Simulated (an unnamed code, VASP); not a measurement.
One calculation of Cd, two programs

```
Cd
1.0
     2.97887    0.00000    0.00000
    -1.48944    2.57978    0.00000
     0.00000    0.00000    5.61765
Cd
2
Direct
  0.39448 0.71143 0.27055
  0.66667 0.33333 0.75000
```

Alike in both runs: task single point; functional PBE; k mesh 16 × 16 × 7; occupations fermi-dirac, width 0.05 eV; no spin polarisation.

|  | VASP | unnamed code |
| --- | --- | --- |
| version | VASP 6.6.1 | unnamed code |
| potentials or method | VASP PAW PBE potentials, release 64 (Cd), cutoff 520 eV | all-electron LAPW, scalar-relativistic |

```tsv
	VASP	unnamed code	unnamed code less VASP
pressure (GPa)	3.5	3.2	-0.35
traceless stress, the component that is largest in VASP (GPa)	-0.89	-0.74	+0.147
rms of the force components (eV/Å)	0.149	0.145	-0.0038
```

Atom by atom the forces differ by 0.004 eV/Å (rms over components). The unnamed code ran all-electron here, and VASP with PAW potentials.

Cost of the runs:

|  | VASP | unnamed code |
| --- | --- | --- |
| wall time | not given | 180 s |
| run on | 1 core | 1 thread |
| processor | Intel Xeon 8259CL | Arm Neoverse V1 |
| launch command | `mpirun -np 1 vasp_std > vasp.out` | `dft run input.yaml --threads 1 --pin off --max-ram 2048MiB --backend cpu --events-out ev --progress --plain --runs-dir out` |

Each run was timed once on a host shared with other jobs, which can slow it. A time includes anything else that the run computed. The unnamed code was a development build.
